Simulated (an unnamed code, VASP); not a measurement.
# IrOs: VASP beside the unnamed code

```
Os Ir
1.0
     2.74362    0.00000    0.00000
    -1.37181    2.37605    0.00000
     0.00000    0.00000    4.36088
Os Ir
1 1
Direct
  0.98000 0.99000 0.98500
  0.35333 0.67667 0.51500
```

Change from the starting cell: shortest bond scaled by 0.94, LAPW.

Alike in both runs: task single point; functional PBEsol; k mesh 13 × 13 × 7; occupations fermi-dirac, width 0.05 eV; no spin polarisation.

```csv
,VASP,unnamed code
version,VASP 6.6.1,unnamed code
potentials or method,"VASP PAW PBE potentials, release 64 (Os, Ir), cutoff 520 eV","all-electron LAPW, scalar-relativistic"
```

|  | VASP | unnamed code | unnamed code less VASP |
| --- | --- | --- | --- |
| pressure (GPa) | -1.6 | -2.3 | -0.70 |
| traceless stress, the component that is largest in VASP (GPa) | 4.67 | 4.62 | -0.051 |
| rms of the force components (eV/Å) | 1.211 | 1.200 | -0.0108 |

VASP's potentials were made for PBE, not for PBEsol. Atom by atom the forces differ by 0.011 eV/Å (rms over components). The unnamed code ran all-electron here, and VASP with PAW potentials.

Neither program's run includes spin-orbit coupling.

Cost of the runs:

|  | VASP | unnamed code |
| --- | --- | --- |
| wall time | not given | 6.1 min |
| run on | 1 core | 1 thread |
| processor | Intel Xeon Platinum 8488C (Sapphire Rapids) | Arm Neoverse V2 |
| launch command | `mpirun -np 1 vasp_std > vasp.out` | `dft run input.yaml --threads 1 --pin off --max-ram 2048MiB --backend cpu --events-out ev --progress --plain --runs-dir out` |

Each time is that of a single run on a host shared with other jobs, which can slow it. A run may also have computed things that aren't shown. The unnamed code was a development build.
